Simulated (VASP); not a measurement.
Input of a VASP 6.6.1 run:

Contents of INCAR:

```
SYSTEM = PtCl2
ALGO = Normal
DIPOL = 0.5 0.5 0.255
EDIFF = 1E-6
ENCUT = 400
GGA = PE
GGA_COMPAT = .FALSE.
IDIPOL = 3
ISIF = 2
ISMEAR = 0
IVDW = 12
LASPH = .TRUE.
LCHARG = .FALSE.
LDIPOL = .TRUE.
LREAL = .FALSE.
LWAVE = .FALSE.
NBANDS = 19
NELM = 120
NELMDL = -8
PREC = Accurate
SIGMA = 0.1
```

KPOINTS

```
k-points
0
G
  12 12 1
  0 0 0
```

POSCAR

```
PtCl2
1.0
    3.4965721172      0.0000000000      0.0000000000
   -1.7482860586      3.0281202797      0.0000000000
    0.0000000000      0.0000000000     23.7509217912
Pt Cl
1 2
Direct
    0.0000000000      0.0000000000      0.2552629536
    0.3333333333      0.6666666667      0.3210595767
    0.3333333333      0.6666666667      0.1894663306
```

Potentials or basis: VASP PAW PBE potentials, release 64 (Pt, Cl).

The run is started by

```sh
$ cat potpaw_PBE.64/Pt/POTCAR potpaw_PBE.64/Cl/POTCAR > POTCAR
$ mpirun -np 1 vasp_std > vasp.out
```

Task: Estimate the dispersion energy per atom.

Result: -0.229 eV.

Task: Predict the largest force.

Result: 0.013 eV/Å.

Forces in eV/Å, atoms in the order of the input:
```
Pt   0.000  0.000  0.000
Cl   0.000  0.000 -0.013
Cl   0.000  0.000  0.013
```

Time and hardware: the PBE+D3(BJ) single point behind this (3 atoms in its input) took 99 s (wall time) on one MPI rank of Intel Xeon 8481C. The host was shared, so the time is rough.
